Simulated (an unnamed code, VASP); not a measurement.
**Two plane-wave programs on Mg2O**

Contents of INCAR:

```
SYSTEM = Mg2O
ALGO = Normal
EDIFF = 1E-6
EDIFFG = -0.04
ENCUT = 600
GGA = PE
IBRION = 2
ISIF = 3
ISMEAR = 0
LASPH = .TRUE.
LCHARG = .FALSE.
LREAL = .FALSE.
LWAVE = .FALSE.
NELM = 80
NSW = 90
PREC = Accurate
SIGMA = 0.1
```

Contents of KPOINTS:

```
k-points
0
G
  6 6 6
  0 0 0
```

POSCAR

```
Mg2O
1.0
    4.0848572951      0.0000000000      0.0000000000
   -2.0424286476      3.5375901885      0.0000000000
    0.0000000000      0.0000000000      2.8731423849
Mg O
2 1
Direct
    0.3333333333      0.6666666667      0.5000000000
    0.6666666667      0.3333333333      0.5000000000
    0.0000000000      0.0000000000      0.0000000000
```

Input for the unnamed code:

```yaml
crystal:
  lattice:
    - [4.0848572951, 0.0, 0.0]
    - [-2.0424286476, 3.5375901885, 0.0]
    - [0.0, 0.0, 2.8731423849]
  atoms:
    - { symbol: Mg, position: [0.3333333333, 0.6666666667, 0.5] }
    - { symbol: Mg, position: [0.6666666667, 0.3333333333, 0.5] }
    - { symbol: O, position: [0.0, 0.0, 0.0] }
basis:
  ecutwfc: 420
kpoints:
  mp_grid: { grid: [6, 6, 6] }
hamiltonian:
  xc: pbe
scf:
  occupations: { method: gaussian, width: 0.1 }
  lower_state_search: "off"
output:
  forces: true
  stress: true
  eigenvalues: true
relax:
  adjacent_minimum: "off"
  f_tol: 0.04
  max_steps: 70
  cell: { stress_tol: 0.4 }
```

Alike in both runs: task relaxation of cell and atoms; functional PBE; k mesh 6 × 6 × 6; occupations gaussian, width 0.1 eV; no spin polarisation.

|  | VASP | unnamed code |
| --- | --- | --- |
| version | VASP 6.6.1 | unnamed code |
| potentials or method | VASP PAW PBE potentials, release 64 (Mg, O), cutoff 600 eV | scalar-relativistic, plane waves, PAW |
| valence electrons in the cell | 10 | 26 |

VASP gave:

| Quantity | Value |
| --- | --- |
| gap on the k mesh at the Fermi level, each at its own relaxed structure (eV) | none |
| relaxed volume (Å³/atom) | 17.07 |
| relaxed cell length with the largest relative difference (Å) | 3.005 |

Q: What did the unnamed code give for the same quantities?

A: gap on the k mesh at the Fermi level, each at its own relaxed structure (eV): none; relaxed volume (Å³/atom): 17.10; relaxed cell length with the largest relative difference (Å): 3.015.

A gap of «none» marks a metal or a gap that the smearing closes. VASP's potentials hold 10 valence electrons a cell and the unnamed code's 26, so a difference there can come from the potentials and not from the codes.

The k mesh is coarse, so the values compare programs but aren't converged. Noted on VASP's run: the volume moved by over 15 %.

How long it took:

|  | unnamed code | VASP |
| --- | --- | --- |
| wall time | 8.4 s | not given |
| run on | 1 thread | 1 core |
| processor | Intel Xeon Platinum 8375C (Ice Lake) | Intel Xeon Platinum 8488C (Sapphire Rapids) |
| launch command | `dft run input.yaml --threads 1 --pin off --max-ram 2560MiB --backend cpu --events-out ev --progress --plain --runs-dir out` | `mpirun -np 1 vasp_std > vasp.out` |

Each run was timed once on a shared host, so it is rough. The unnamed code's time covers its whole relaxation, of 7 steps. The unnamed code was a development build. These times show the scale of the cost.
